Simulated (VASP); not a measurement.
# Nd3Si2I in VASP: further runs

The runs below take Nd3Si2I through single point, relaxation of shape and atoms at fixed volume, with PBE.

Program: VASP 6.6.1. These are calculated values, not measurements. Logs are shortened: lines on timing, memory, paths and dates and some standing lists are left out, and cuts for length are marked.

### Step 1. The cell of the first run

It takes space group P-3m1 (No. 164, trigonal). Conventional cell: a = 4.434 Å, b = 4.434 Å, c = 11.685 Å, α = 90.00°, β = 90.00°, γ = 120.00°. Within 3.9 Å of Nd (site symmetry 3m) lie 3 Si at 2.95 Å and 3 I at 3.62 Å. Nd (site symmetry -3m) has 6 Si at 3.14 Å and 6 Nd at 4.17 Å within 4.2 Å. Si (site symmetry 3m) has 6 Nd at 2.95 to 3.14 Å within 3.9 Å. Within 4.8 Å of I (site symmetry -3m) lie 6 Nd at 3.62 Å and 6 I at 4.43 Å and 6 Si at 4.76 Å.

### Step 2. Single point, PBE (33.16 Å³/atom)

File INCAR:

```
PREC = Accurate
ENCUT = 500
EDIFF = 1E-6
ISMEAR = 0
SIGMA = 0.1
LREAL = F
LASPH = T
NELM = 200
ALGO = Normal
ISIF = 2
LWAVE = F
LCHARG = F
GGA = PE
NBANDS = 33
GGA_COMPAT = F
LMAXMIX = 6
```

File KPOINTS:

```
Automatic mesh
0
Gamma
  12 12 4
```

File POSCAR:

```
Nd3Si2I
1.0
    4.4340003068      0.0000000000      0.0000000000
   -2.2170001534      3.8399569060      0.0000000000
    0.0000000000      0.0000000000     11.6854063399
Nd Si I
3 2 1
Direct
    0.3333333333      0.6666666667      0.2184529701
    0.0000000000      0.0000000000      0.5000000000
    0.6666666667      0.3333333333      0.7815470299
    0.3333333333      0.6666666667      0.6563119516
    0.6666666667      0.3333333333      0.3436880484
    0.0000000000      0.0000000000      0.0000000000
```

Potentials or basis: VASP PAW PBE potentials, release 64 (Nd_3, Si, I), 4f in core.

On the command line:

```console
$ cat potpaw_PBE.64/Nd_3/POTCAR potpaw_PBE.64/Si/POTCAR potpaw_PBE.64/I/POTCAR > POTCAR
$ mpirun -np 1 vasp_std > vasp.out
```

OUTCAR:

```text
PREC = Accurate
   ENCUT = 500
   EDIFF = 1E-6
   ISMEAR = 0
   LREAL = F
   LASPH = T
   NELM = 200
   ISIF = 2
   GGA = PE

 ion  position               nearest neighbor table
   1  0.333  0.667  0.218-   5 2.95   5 2.95   5 2.95   6 3.62   6 3.62   6 3.62
   2  0.000  0.000  0.500-   4 3.14   5 3.14   4 3.14   5 3.14   5 3.14   4 3.14
   3  0.667  0.333  0.782-   4 2.95   4 2.95   4 2.95   6 3.62   6 3.62   6 3.62
   4  0.333  0.667  0.656-   3 2.95   3 2.95   3 2.95   2 3.14   2 3.14   2 3.14
   5  0.667  0.333  0.344-   1 2.95   1 2.95   1 2.95   2 3.14   2 3.14   2 3.14
   6  0.000  0.000  0.000-   1 3.62   3 3.62   1 3.62   3 3.62   3 3.62   1 3.62

  LATTYP: Found a hexagonal cell.
 ALAT       =     4.4340003068
 C/A-ratio  =     2.6354094568

  Lattice vectors:

 A1 = (   4.4340003068,   0.0000000000,   0.0000000000)
 A2 = (  -2.2170001534,   3.8399569060,   0.0000000000)
 A3 = (   0.0000000000,   0.0000000000,  11.6854063399)

Analysis of symmetry for initial positions (statically):
=====================================================================
 Subroutine PRICEL returns:
 Original cell was already a primitive cell.

 Routine SETGRP: Setting up the symmetry group for a
 hexagonal supercell.

 Subroutine GETGRP returns: Found 12 space group operations
 (whereof 12 operations were pure point group operations)
 out of a pool of 24 trial point group operations.

The static configuration has the point symmetry D_3d.

Analysis of symmetry for dynamics (positions and initial velocities):
=====================================================================
 Subroutine PRICEL returns:
 Original cell was already a primitive cell.

 Routine SETGRP: Setting up the symmetry group for a
 hexagonal supercell.

 Subroutine GETGRP returns: Found 12 space group operations
 (whereof 12 operations were pure point group operations)
 out of a pool of 24 trial point group operations.

The dynamic configuration has the point symmetry D_3d.

 Subroutine INISYM returns: Found 12 space group operations
 (whereof 12 operations are pure point group operations),
 and found     1 'primitive' translations

----------------------------------------------------------------------------------------

                                     Primitive cell
[... 98 lines left out ...]
   NELM   =    200;   NELMIN=  2; NELMDL= -5     # of ELM steps
   EDIFF  = 0.1E-05   stopping-criterion for ELM
   LREAL  =      F    real-space projection
   EDIFFG = 0.1E-04   stopping-criterion for IOM
   NSW    =      0    number of steps for IOM
   IBRION =     -1    ionic relax: 0-MD 1-quasi-New 2-CG
   NFREE  =      0    steps in history (QN), initial steepest desc. (CG)
   ISIF   =      2    stress and relaxation
   ISYM   =      2    0-nonsym 1-usesym 2-fastsym
   POTIM  = 0.5000    time-step for ionic-motion
   TEBEG  =    0.0;   TEEND  =   0.0 temperature during run
   PSTRESS=    0.0 pullay stress
   NELECT =      48.0000    total number of electrons
   NUPDOWN=      -1.0000    fix difference up-down
   EMIN   =  10.00;   EMAX   =-10.00  energy-range for DOS
   EFERMI =   0.00;   METHOD = LEGACY
   ISMEAR =     0;   SIGMA  =   0.10  broadening in eV -4-tet -1-fermi 0-gaus
   EFERMI_NEDOS =   21; number of points for ismear=-14 and -15
   IALGO  =     38    algorithm
   IMIX   =      4    mixing-type and parameters
     AMIX     =   0.40;   BMIX     =  1.00
     AMIX_MAG =   1.60;   BMIX_MAG =  1.00
  volume/ion in A,a.u.               =      33.16       223.77
  Fermi-wavevector in a.u.,A,eV,Ry     =   1.019139  1.925893 14.131604  1.038644
  Thomas-Fermi vector in A             =   2.152636
   LORBIT       =      0    0 simple, 1 ext, 2 COOP (PROOUT), +10 PAW based schemes
   GGA     = PE    functional components
   LHFCALC =     F    Hartree Fock is set to
   AEXX    =    0.0000 exact exchange contribution
   IVDW    =     0    specifies the selected vdW correction
   LEPSILON=     F    determine dielectric tensor
   LRPA    =     F    only Hartree local field effects (RPA)
 non-spin polarized calculation
 Gauss-broadening in eV      SIGMA  =   0.10
  energy-cutoff  :      500.00
  volume of cell :      198.96
 maximum number of plane-waves:      5077
   NGX = 17   NGY = 17   NGZ = 43

 number of electron      48.0000001 magnetization

 Free energy of the ion-electron system (eV)
  ---------------------------------------------------
  ext. energy  EPLUGINS =         0.00000000
  ---------------------------------------------------
  free energy    TOTEN  =       -31.21435927 eV

  energy without entropy =      -31.20495658  energy(sigma->0) =      -31.20965793

 E-fermi :   3.5167     XC(G=0):  -9.0246

 val. band max:        3.5053381543   @ k =   0.5000   0.0000   0.2500
 cond. band min:       3.5222364152   @ k =   0.4167  -0.0000   0.0000
 fundamental gap:      0.0168982609
 Fermi energy:         3.5167011799

 k-point     1 :       0.0000    0.0000    0.0000
  band No.  band energies     occupation
      1     -34.5592      2.00000
      2     -34.5590      2.00000
      3     -33.8778      2.00000
      4     -15.7773      2.00000
      5     -15.7720      2.00000
      6     -15.5781      2.00000
[... 853 lines left out ...]
     32       6.2364      0.00000
     33       6.6183      0.00000

 [... further k-points ...]

------------------------ aborting loop because EDIFF is reached ----------------------------------------

  FORCE on cell =-STRESS in cart. coord.  units (eV):
  Direction    XX          YY          ZZ          XY          YZ          ZX
  --------------------------------------------------------------------------------------
  -------------------------------------------------------------------------------------
  Total       -3.8494315     -3.8494315     -3.7906718      0.0000000      0.0000000      0.0000000
  in kB      -30.9985438    -30.9985438    -30.5253659      0.0000000      0.0000000      0.0000000
  external PRESSURE =     -30.8408178 kB  Pullay stress =       0.0000000 kB

 VOLUME and BASIS-vectors are now :
 -----------------------------------------------------------------------------
  energy-cutoff  :      500.00
  volume of cell :      198.96
      direct lattice vectors                 reciprocal lattice vectors
     4.434000307  0.000000000  0.000000000     0.225529980  0.130209795  0.000000000
    -2.217000153  3.839956906  0.000000000     0.000000000  0.260419589  0.000000000
     0.000000000  0.000000000 11.685406340     0.000000000  0.000000000  0.085576827

 POSITION                                       TOTAL-FORCE (eV/Angst)
 -----------------------------------------------------------------------------------
     -0.00000      2.55997      2.55271         0.000000      0.000000     -0.006859
      0.00000      0.00000      5.84270        -0.000000      0.000000     -0.000000
      2.21700      1.27999      9.13269        -0.000000      0.000000      0.006859
     -0.00000      2.55997      7.66927         0.000000      0.000000     -0.005662
      2.21700      1.27999      4.01613        -0.000000     -0.000000      0.005662
      0.00000      0.00000      0.00000        -0.000000      0.000000     -0.000000
 -----------------------------------------------------------------------------------
    total drift:                               -0.000000      0.000000      0.000000

  FREE ENERGIE OF THE ION-ELECTRON SYSTEM (eV)
  ---------------------------------------------------
  free  energy   TOTEN  =       -31.2143592742 eV

  energy  without entropy=      -31.2049565844  energy(sigma->0) =      -31.20965793
```

Run time: 6.7 min. Hardware: 1 thread of Intel Xeon Platinum 8259CL at 2.50GHz (Skylake/Cascade Lake), shared host; peak memory 0.55 GiB.

What came out:

```
Free energy            : -31.2144 eV
Pressure               : -3.1 GPa
Largest force          : 0.007 eV/Å
Band gap on the k mesh : zero (bands 24 and 25 overlap by 0.04 eV)
```

Forces in eV/Å, atoms in the order of the input:
```
Nd   0.000  0.000 -0.007
Nd   0.000  0.000  0.000
Nd   0.000  0.000  0.007
Si   0.000  0.000 -0.006
Si   0.000  0.000  0.006
I    0.000  0.000  0.000
```

Levels at points of the mesh, in eV from the Fermi level:
| k point | band 21 | band 22 | band 23 | band 24 | band 25 | band 26 | band 27 | band 28 |
| --- | --- | --- | --- | --- | --- | --- | --- | --- |
| (0.00, 0.00, 0.00) | -0.82 | -0.42 | 0.02 | 0.02 | 1.26 | 1.26 | 1.36 | 1.73 |
| (0.50, 0.00, 0.00) | -0.70 | -0.69 | -0.61 | -0.16 | 0.05 | 1.60 | 2.16 | 2.28 |
| (0.00, 0.00, 0.50) | -0.68 | -0.68 | -0.22 | -0.22 | 1.36 | 1.36 | 1.39 | 1.64 |
| (0.50, 0.00, 0.50) | -0.75 | -0.63 | -0.61 | -0.08 | -0.02 | 1.53 | 1.60 | 3.09 |

Caveat: the cell stands under tension; spin-orbit coupling is left out, which moves the levels of the heavy elements; the 4f electrons are frozen in the core, so they carry no moment and show no levels; the run has no spin polarisation.

### Step 3. Single point, PBE

This run uses another cell than the first one: it holds 12 atoms, not 6.

File INCAR:

```
SYSTEM = Nd3Si2I
ALGO     = Normal         ! electronic algorithm
EDIFF    = 1E-6           ! SCF threshold, eV
ENCUT    = 500            ! plane-wave cutoff, eV
GGA      = PE             ! functional
GGA_COMPAT= .False.      
ISIF     = 2              ! what is computed and relaxed
ISMEAR   = 0              ! smearing method
LASPH    = .True.         ! aspherical terms in the spheres
LCHARG   = .True.         ! write CHGCAR
LELF     = .True.         ! ELF
LMAXMIX  = 6              ! l up to which the mixer works
LREAL    = .False.        ! projectors in reciprocal space
LVHAR    = .True.       
LWAVE    = .False.        ! write WAVECAR
NBANDS   = 60             ! bands
NELM     = 200            ! most SCF steps
PREC     = Accurate       ! precision mode
SIGMA    = 0.2            ! smearing width, eV
```

File KPOINTS:

```
k-points
0
Gamma
  6 6 1
  0 0 0
```

File POSCAR:

```
Nd3Si2I
1.0
    4.3033114155     -0.0009512747     -0.0005350137
   -2.1525091921      3.7306119707     -0.0004765046
   -0.0011907151     -0.0036940509     22.5039001067
Nd Si I
6 4 2
Direct
    0.3334928339      0.6665096275      0.1043323253
    0.3333043838      0.6670904406      0.6043525235
   -0.0003643268     -0.0006375995      0.2499846396
   -0.0003100085      0.0002644675      0.7500157217
    0.6662663234      0.3326285459      0.3956343545
    0.6665657773      0.3335445779      0.8956605265
    0.3333794902      0.6665106346      0.3288467485
    0.3335182215      0.6671231427      0.8288835687
    0.6668447211      0.3331142876      0.1711227144
    0.6667463397      0.3335384181      0.6711591654
    0.0000276055     -0.0000511925      0.5000089578
    0.0005286390      0.0003646497     -0.0000012458
```

Potentials or basis: VASP PAW PBE potentials, release 64 (Nd_3, Si, I), 4f in core.

On the command line:

```console
$ cat potpaw_PBE.64/Nd_3/POTCAR potpaw_PBE.64/Si/POTCAR potpaw_PBE.64/I/POTCAR > POTCAR
$ mpirun -np 1 vasp_std > vasp.out
```

Run time: 12 min. Hardware: 1 thread of Intel Xeon Platinum 8259CL at 2.50GHz (Skylake/Cascade Lake), shared host; peak memory 0.62 GiB.

It converged, with:

```
Free energy            : -62.7963 eV
Pressure               : 0.2 GPa
Largest force          : 0.007 eV/Å
Band gap on the k mesh : zero (bands 48 and 49 overlap by 0.22 eV)
```

Forces in eV/Å, atoms in the order of the input:
```
Nd   0.001  0.000  0.005
Nd   0.003 -0.002  0.006
Nd   0.003  0.004  0.000
Nd   0.005  0.001  0.000
Nd   0.001  0.005 -0.004
Nd   0.001  0.002 -0.004
Si  -0.002 -0.006  0.001
Si  -0.002 -0.002 -0.001
Si  -0.003 -0.001 -0.001
Si  -0.005  0.001 -0.002
I   -0.001  0.000 -0.001
I   -0.002 -0.002  0.000
```

Levels at points of the mesh, in eV from the Fermi level:
| k point | band 46 | band 47 | band 48 | band 49 | band 50 | band 51 |
| --- | --- | --- | --- | --- | --- | --- |
| (0.00, 0.00, 0.00) | -0.26 | 0.13 | 0.13 | 1.08 | 1.19 | 1.20 |
| (0.50, 0.00, 0.00) | -0.65 | -0.40 | -0.16 | -0.09 | 0.12 | 1.29 |
| (0.00, 0.50, 0.00) | -0.64 | -0.40 | -0.16 | -0.08 | 0.13 | 1.29 |
| (0.50, 0.50, 0.00) | -0.65 | -0.40 | -0.16 | -0.09 | 0.12 | 1.29 |

Caveat: spin-orbit coupling is left out, which moves the levels of the heavy elements; the 4f electrons are frozen in the core, so they carry no moment and show no levels; the run has no spin polarisation. Spin polarisation is off, so any magnetic state and its effect on volume and gap are missing.

### Step 4. Relaxation of shape and atoms at fixed volume, PBE (26.53 Å³/atom)

This run uses another cell than the first one, of 26.53 Å³/atom.

File INCAR:

```
  PREC = Accurate
  ENCUT = 500
  EDIFF = 1E-7
  ISMEAR = 0
  SIGMA = 0.1
  LREAL = False
  LASPH = True
  NELM = 200
  ALGO = Normal
  ISIF = 4
  LWAVE = False
  LCHARG = False
  GGA = PE
  IBRION = 2
  NSW = 50
  EDIFFG = -0.01
  GGA_COMPAT = False
  NELMIN = 4
  LMAXMIX = 6
```

File KPOINTS:

```
Automatic mesh
0
Gamma
  12 12 4
```

File POSCAR:

```
Nd3Si2I
1.0
    4.1410332702      0.0000000000      0.0000000000
   -2.0705166351      3.5862400100      0.0000000000
    0.0000000000      0.0000000000     10.7178531908
Nd Si I
3 2 1
Direct
    0.3333333333      0.6666666667      0.2012393646
    0.0000000000      0.0000000000      0.5000000000
    0.6666666667      0.3333333333      0.7987606354
    0.3333333333      0.6666666667      0.6583154866
    0.6666666667      0.3333333333      0.3416845134
    0.0000000000      0.0000000000      0.0000000000
```

On the command line:

```console
$ cat potpaw_PBE.64/Nd_3/POTCAR potpaw_PBE.64/Si/POTCAR potpaw_PBE.64/I/POTCAR > POTCAR
$ mpirun -np 1 vasp_std > vasp.out
```

It took 19 min on 1 thread of Intel Xeon Platinum 8259CL at 2.50GHz (Skylake/Cascade Lake), shared host; peak memory 0.46 GiB.

Results (log left out):

```yaml
Free_energy: -30.9310 eV
Energy_gained_by_relaxing: 0.9 meV/atom
Ionic_steps: 5
Pressure_after_relaxing: 7.6 GPa
Band_gap_on_the_k_mesh: zero (bands 24 and 25 overlap by 0.40 eV)
```

Forces in eV/Å, atoms in the order of the input:
```
Nd   0.000  0.000 -0.002
Nd   0.000  0.000  0.000
Nd   0.000  0.000  0.002
Si   0.000  0.000  0.001
Si   0.000  0.000 -0.001
I    0.000  0.000  0.000
```

Step by step:
```csv
step,energy change (eV),largest force (eV/Å),pressure (GPa),volume (Å³)
1,0.0000,0.2244,7.88,159.17
2,-0.0041,0.1065,7.71,159.17
3,-0.0049,0.0469,7.59,159.17
4,-0.0052,0.0354,7.59,159.17
5,-0.0057,0.0022,7.57,159.17
```

Final structure:
```
CELL_PARAMETERS angstrom
4.14463 0.00000 0.00000
-2.07231 3.58935 0.00000
0.00000 0.00000 10.69928
ATOMIC_POSITIONS crystal
Nd 0.33333 0.66667 0.19881
Nd 0.00000 0.00000 0.50000
Nd 0.66667 0.33333 0.80119
Si 0.33333 0.66667 0.65846
Si 0.66667 0.33333 0.34154
I 0.00000 0.00000 0.00000
```

Levels at points of the mesh, in eV from the Fermi level:
```csv
k point,band 22,band 23,band 24,band 25,band 26,band 27
"(0.00, 0.00, 0.00)",-0.32,0.33,0.33,0.77,1.04,1.04
"(0.50, 0.00, 0.00)",-0.89,-0.73,-0.62,0.27,1.94,2.08
"(0.00, 0.00, 0.50)",-0.71,-0.32,-0.32,1.30,1.39,1.41
"(0.50, 0.00, 0.50)",-0.91,-0.70,-0.34,-0.08,1.12,2.32
```

Caveat: spin-orbit coupling is left out, which moves the levels of the heavy elements; the 4f electrons are frozen in the core, so they carry no moment and show no levels; the run has no spin polarisation.

### Step 5. The runs side by side

```tsv
task	cell	k mesh	smearing	gap on the mesh (eV)	pressure (GPa)	largest force (eV/Å)
single point	a = 4.434, b = 4.434, c = 11.685 Å, angles 90.0, 90.0, 120.0°, 6 atoms, atomic positions A	12 × 12 × 4	gaussian 0.1 eV	none	-3.1	0.01
single point	a = 4.303, b = 4.307, c = 22.504 Å, angles 90.0, 90.0, 120.0°, 12 atoms, atomic positions B	6 × 6 × 1	gaussian 0.2 eV	none	0.2	0.01
relaxation of shape and atoms at fixed volume	relaxed from a = 4.141, b = 4.141, c = 10.718 Å, angles 90.0, 90.0, 120.0°, 6 atoms, atomic positions C	12 × 12 × 4	gaussian 0.1 eV	none	7.6	-
```

Alike in all rows: level PBE; potentials or basis VASP PAW PBE potentials, release 64 (Nd_3, Si, I), 4f in core; no spin polarisation; cutoff (eV) 500.

Caveats: spin-orbit coupling is left out, which moves the levels of the heavy elements; the 4f electrons are frozen in the core, so they carry no moment and show no levels; the run has no spin polarisation; the cell stands under tension (at least some runs).

Total energies depend on the potentials used, so only differences within one code and one set of settings carry meaning.

The gap in the log of VASP goes by the Fermi energy; the results here count the filled bands.